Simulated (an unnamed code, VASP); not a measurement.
# Cu3O2 in VASP and in the unnamed code

INCAR

```
SYSTEM = Cu3O2
PREC = Accurate
ENCUT = 520
EDIFF = 1E-6
ISMEAR = 0
SIGMA = 0.15
LREAL = .False.
LASPH = .True.
NELM = 100
ALGO = Normal
ISIF = 2
LWAVE = .False.
LCHARG = .True.
GGA = PE
LELF = .True.
LVHAR = .True.
NBANDS = 30
```

KPOINTS

```
Automatic mesh
0
Gamma
  16 16 16
  0 0 0
```

Contents of POSCAR:

```
Cu3O2
1.0
   -2.0333558518      2.0333558518      3.6697948022
    2.0333558518     -2.0333558518      3.6697948022
    2.0333558518      2.0333558518     -3.6697948022
Cu O
3 2
Direct
    0.2500000000      0.7500000000      0.5000000000
    0.7500000000      0.2500000000      0.5000000000
    0.0000000000      0.0000000000      0.0000000000
   -0.0260815187      0.5260815187      0.5000000000
    0.4739184813      0.0260815187      0.5000000000
```

Input for the unnamed code:

```yaml
crystal:
  lattice:
    - [-2.0333558518, 2.0333558518, 3.6697948022]
    - [2.0333558518, -2.0333558518, 3.6697948022]
    - [2.0333558518, 2.0333558518, -3.6697948022]
  atoms:
    - { symbol: Cu, position: [0.25, 0.75, 0.5] }
    - { symbol: Cu, position: [0.75, 0.25, 0.5] }
    - { symbol: Cu, position: [0.0, 0.0, 0.0] }
    - { symbol: O, position: [-0.0260815187, 0.5260815187, 0.5] }
    - { symbol: O, position: [0.4739184813, 0.0260815187, 0.5] }
basis:
  ecutwfc: 420
kpoints:
  mp_grid: { grid: [16, 16, 16] }
hamiltonian:
  xc: pbe
scf:
  occupations: { method: gaussian, width: 0.15 }
output:
  forces: true
  stress: true
  eigenvalues: true
```

Change from the starting cell: all O atoms moved +0.150 Å, as atom 4 along Cartesian [1 -1 0].

Alike in both runs: task single point; functional PBE; k mesh 16 × 16 × 16; occupations gaussian, width 0.15 eV; no spin polarisation.

|  | VASP | unnamed code |
| --- | --- | --- |
| version | VASP 6.6.1 | unnamed code |
| potentials or method | VASP PAW PBE potentials, release 64 (Cu, O) | scalar-relativistic, plane waves, PAW |
| plane-wave cutoff (eV) | 520 | 420 |
| valence electrons in the cell | 45 | 69 |

The unnamed code gave:

* gap on the k mesh at the Fermi level (eV): none
* pressure (GPa): 0.8
* traceless stress, the component that is largest in VASP (GPa): -1.36
* rms of the force components (eV/Å): 0.383

Which values does VASP return?

gap on the k mesh at the Fermi level (eV): none; pressure (GPa): 1.5; traceless stress, the component that is largest in VASP (GPa): -0.57; rms of the force components (eV/Å): 0.401.

Atom by atom the forces differ by 0.020 eV/Å (rms over components). A gap of «none» marks a metal or a gap that the smearing closes. The functional is the same, so the differences come from potentials, cutoffs and numerics. VASP's potentials hold 45 valence electrons a cell and the unnamed code's 69, so a difference there can come from the potentials and not from the codes.

Run times:

- unnamed code: 172 s of wall time on 1 thread of an Arm Neoverse V2, started by `dft run input.yaml --threads 1 --pin off --max-ram 2560MiB --backend cpu --events-out ev --progress --plain --runs-dir out`.

Each time is that of a single run on a host shared with other jobs, which can slow it. A time includes anything else that the run computed. The unnamed code was a development build.
